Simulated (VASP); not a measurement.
A run of VASP 6.6.1:

The input INCAR:

```
SYSTEM = KRu4O8
PREC = Accurate
ENCUT = 520
EDIFF = 1E-6
ISMEAR = -1
SIGMA = 0.1
LREAL = .FALSE.
LASPH = .TRUE.
NELM = 200
ALGO = Normal
ISIF = 2
LWAVE = .FALSE.
LCHARG = .FALSE.
LMAXMIX = 4
LDAU = .TRUE.
LDAUTYPE = 2
LDAUL = -1 -1 2
LDAUU = 0 0 3
LDAUJ = 0 0 0
LDAUPRINT = 1
GGA = PS
NBANDS = 68
GGA_COMPAT = .FALSE.
NELMDL = -8
```

File KPOINTS:

```
Automatic mesh
0
G
  5 2 1
  0 0 0
```

File POSCAR:

```
KRu4O8
1.0
    3.1732590000      0.0000000000      0.0000000000
    1.5820690000      7.0750620000      0.0000000000
    0.0000000000      0.0000000000     19.2749780000
O K Ru
8 1 4
Direct
    0.8652045377      0.3763090698      0.2638044516
    0.3115170925      0.2976738578      0.1560241988
    0.6871479372      0.6569331831      0.1075587220
    0.1898632099      0.6776245918      0.2296439456
    0.0347500445      0.9799990445      0.1340545240
    0.6567900228      0.6343643349      0.3450318854
    0.5253350534      0.0285017997      0.2467534334
    0.8449138529      0.3835114095      0.0273845189
    0.4419259467      0.9878143824      0.0157460621
    0.8537100231      0.1804453445      0.2003605919
    0.2873665193      0.4743602247      0.0705376681
    0.5526938612      0.8197235586      0.1874787094
    0.2192413874      0.5306015693      0.3133951696
```

Potentials or basis: VASP PAW PBE potentials, release 64 (O, K_sv, Ru_pv).

Run with:

```console
$ cat potpaw_PBE.64/O/POTCAR potpaw_PBE.64/K_sv/POTCAR potpaw_PBE.64/Ru_pv/POTCAR > POTCAR
$ mpirun -np 1 vasp_std > vasp.out
```

Hardware: 1 thread of Intel(R) Xeon(R) 6975P-C (Granite Rapids), on a shared host.

Question: Estimate the wall time of this run.

Answer: Wall time 4.9 min on 1 thread of Intel(R) Xeon(R) 6975P-C (Granite Rapids), on a shared host, peak memory 0.48 GiB. Counts: scf iterations 41, k points 6.
